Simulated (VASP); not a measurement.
Input of a VASP 6.6.1 run:

The input INCAR:

```
SYSTEM = C
  ALGO = Normal
  EDIFF = 1E-6
  EDIFFG = -0.005
  ENCUT = 600
  GGA = PS
  IBRION = 2
  ISIF = 3
  ISMEAR = -1
  LASPH = .True.
  LCHARG = .False.
  LREAL = .False.
  LWAVE = .False.
  NELM = 80
  NSW = 80
  PREC = Accurate
  SIGMA = 0.02
```

KPOINTS

```
k-points
0
Gamma
  12 12 4
  0 0 0
```

Contents of POSCAR:

```
C
1.0
    2.5179974807      0.0000000000      0.0000000000
   -1.2589987404      2.1806497850      0.0000000000
    0.0000000000      0.0000000000      8.3044643019
C
8
Direct
    0.0000000000      0.0000000000      0.0007812096
    0.3333333333      0.6666666667      0.2492781312
    0.0000000000      0.0000000000      0.5007812096
    0.6666666667      0.3333333333      0.7492781312
    0.0000000000      0.0000000000      0.1867187904
    0.3333333333      0.6666666667      0.4382218688
    0.0000000000      0.0000000000      0.6867187904
    0.6666666667      0.3333333333      0.9382218688
```

Potentials or basis: VASP PAW PBE potentials, release 64 (C).

The run is started by

```sh
$ cat potpaw_PBE.64/C/POTCAR > POTCAR
$ mpirun -np 1 vasp_std > vasp.out
```

Q: Predict the relaxed volume.

A: 5.62 Å³/atom.

Q: What does it give for the relaxed cell?

A: a = 2.506 Å, b = 2.506 Å, c = 8.266 Å, α = 90.00°, β = 90.00°, γ = 120.00°.

Forces on the atoms (eV/Å):
```
C    0.000  0.000 -0.003
C    0.000  0.000  0.000
C    0.000  0.000 -0.003
C    0.000  0.000  0.000
C    0.000  0.000  0.003
C    0.000  0.000  0.000
C    0.000  0.000  0.003
C    0.000  0.000  0.000
```

Caveat: the PAW data sets were made with another functional, which shifts forces and pressure a little.

The PBEsol cell relaxation behind this (8 atoms in its input) took 2.3 min of wall time on one MPI rank of Intel Xeon Platinum 8259CL (Skylake/Cascade Lake). The host was shared, so the time is rough.
